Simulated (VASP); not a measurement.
Write the native input for VASP 6.6.1 that does the following.

* Task: single point
* Functional: PBE
* Potentials or basis: VASP PAW PBE potentials, release 64 (Al)
* Cutoff: 400 eV
* k mesh: 8 × 8 × 1
* Occupations: methfessel-paxton, width 0.1 eV
* Spin: no spin polarisation
* Dipole correction: yes
* Further INCAR settings: ALGO = Normal; EDIFF = 1e-06; NBANDS = 22; NELMDL = -8

The structure of Al lies in POSCAR:

```
Al
1.0
    3.9414296023      0.0000000000      0.0000000000
    0.0000000000      3.9414296023      0.0000000000
    0.0000000000      0.0000000000     29.9404672720
Al
8
Direct
    0.0000000000      0.0000000000      0.5868983276
    0.5000000000      0.5000000000      0.5966203494
    0.5000000000      0.0000000000      0.6617126690
    0.0000000000      0.5000000000      0.6617126690
    0.0000000000      0.0000000000      0.7294306274
    0.5000000000      0.5000000000      0.7300168045
    0.5000000000      0.0000000000      0.7985243383
    0.0000000000      0.5000000000      0.7985243383
```

These files were run (other wordings do the same):

INCAR

```
SYSTEM = Al
  ALGO = Normal
  DIPOL = 0.5 0.5 0.695
  EDIFF = 1E-6
  ENCUT = 400
  GGA = PE
  GGA_COMPAT = .False.
  IDIPOL = 3
  ISIF = 2
  ISMEAR = 1
  LASPH = .True.
  LCHARG = .False.
  LDIPOL = .True.
  LREAL = .False.
  LWAVE = .False.
  NBANDS = 22
  NELM = 120
  NELMDL = -8
  PREC = Accurate
  SIGMA = 0.1
```

KPOINTS

```
k-points
0
Gamma
  8 8 1
  0 0 0
```

Potentials or basis: VASP PAW PBE potentials, release 64 (Al).

Command:

```sh
$ cat potpaw_PBE.64/Al/POTCAR > POTCAR
$ mpirun -np 1 vasp_std > vasp.out
```

Results of the run:

```yaml
Largest_force: 0.361 eV/Å
Band_gap_on_the_k_mesh: zero (bands 12 and 13 overlap by 2.08 eV)
```

Run time: 5.8 min on 1 thread of Intel(R) Xeon(R) Processor (Emerald Rapids) (shared host), peak memory 0.4 GiB.
